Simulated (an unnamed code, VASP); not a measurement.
One calculation of Zr2HS4, two programs

Contents of INCAR:

```
ALGO = Normal
DIPOL = 0.5 0.5 0.274
EDIFF = 1E-6
ENCUT = 400
GGA = PE
GGA_COMPAT = False
IDIPOL = 3
ISIF = 2
ISMEAR = 0
IVDW = 12
LASPH = True
LCHARG = True
LDIPOL = True
LELF = True
LREAL = False
LVACPOTAV = True
LVHAR = True
LWAVE = False
NBANDS = 62
NELM = 120
NELMDL = -8
PREC = Accurate
SIGMA = 0.05
```

File KPOINTS:

```
k-points
0
Gamma
  6 6 1
```

POSCAR

```
Zr2HS4
1.0
    7.2976778227      0.0000000000      0.0000000000
   -3.6488389114      6.3199743831      0.0000000000
    0.0000000000      0.0000000000     20.9171506047
S Zr H
8 4 2
Direct
    0.3333333333      0.1666666667      0.1912306354
    0.3333333333      0.6666666667      0.1912306354
    0.8333333333      0.1666666667      0.1912306354
    0.8333333333      0.6666666667      0.1912306354
    0.1666666667      0.3333333333      0.3306927762
    0.1666666667      0.8333333333      0.3306927762
    0.6666666667      0.3333333333      0.3306927762
    0.6666666667      0.8333333333      0.3306927762
    0.0000000000      0.0000000000      0.2609617058
    0.0000000000      0.5000000000      0.2609617058
    0.5000000000      0.0000000000      0.2609617058
    0.5000000000      0.5000000000      0.2609617058
    0.2601922141      0.7398077859      0.3522062227
    0.4064744526      0.5935255474      0.3522062227
```

Input for the unnamed code:

```yaml
crystal:
  lattice:
    - [7.2976778227, 0.0, 0.0]
    - [-3.6488389114, 6.3199743831, 0.0]
    - [0.0, 0.0, 20.9171506047]
  atoms:
    - { symbol: S, position: [0.3333333333, 0.1666666667, 0.1912306354] }
    - { symbol: S, position: [0.3333333333, 0.6666666667, 0.1912306354] }
    - { symbol: S, position: [0.8333333333, 0.1666666667, 0.1912306354] }
    - { symbol: S, position: [0.8333333333, 0.6666666667, 0.1912306354] }
    - { symbol: Zr, position: [0.0, 0.0, 0.2609617058] }
    - { symbol: Zr, position: [0.0, 0.5, 0.2609617058] }
    - { symbol: Zr, position: [0.5, 0.0, 0.2609617058] }
    - { symbol: Zr, position: [0.5, 0.5, 0.2609617058] }
    - { symbol: S, position: [0.1666666667, 0.3333333333, 0.3306927762] }
    - { symbol: S, position: [0.1666666667, 0.8333333333, 0.3306927762] }
    - { symbol: S, position: [0.6666666667, 0.3333333333, 0.3306927762] }
    - { symbol: S, position: [0.6666666667, 0.8333333333, 0.3306927762] }
    - { symbol: H, position: [0.2601922141, 0.7398077859, 0.3522062227] }
    - { symbol: H, position: [0.4064744526, 0.5935255474, 0.3522062227] }
basis:
  ecutwfc: 420
kpoints:
  mp_grid: { grid: [6, 6, 1] }
hamiltonian:
  xc: pbe
  pseudopotentials: { kind: paw, paw: { folder: soft_1 } }
  dispersion: d3bj
scf:
  occupations: { method: gaussian, width: 0.05 }
output:
  forces: true
  eigenvalues: true
efield:
  axis: 3
  dipole_correction: true
  ramp_width: 0.04
```

Alike in both runs: task single point; functional PBE; dispersion D3(BJ); k mesh 6 × 6 × 1; occupations gaussian, width 0.05 eV; no spin polarisation.

|  | VASP | unnamed code |
| --- | --- | --- |
| version | VASP 6.6.1 | unnamed code |
| potentials or method | VASP PAW PBE potentials, release 64 (S, Zr_sv, H) | scalar-relativistic, plane waves, PAW |
| plane-wave cutoff (eV) | 400 | 420 |
| valence electrons in the cell | 98 | 98 |

The unnamed code gave:

```
gap on the k mesh at the Fermi level (eV)  : none
rms of the force components (eV/Å)         : 0.869
work function, face that differs most (eV) : 4.45
```

Q: Which values does VASP return?

A: gap on the k mesh at the Fermi level (eV): none; rms of the force components (eV/Å): 0.862; work function, face that differs most (eV): 4.44.

A gap of «none» marks a metal or a gap that the smearing closes.

Cost of the runs:

- unnamed code: 45 s of wall time on 2 threads of an Arm Neoverse V1, started by `dft run input.yaml --threads 2 --pin off --max-ram 6144MiB --backend cpu --events-out ev --progress --plain --runs-dir out`.

Each time is that of a single run on a host shared with other jobs, which can slow it. A time includes anything else that the run computed. The unnamed code was a development build. These times show the scale of the cost.
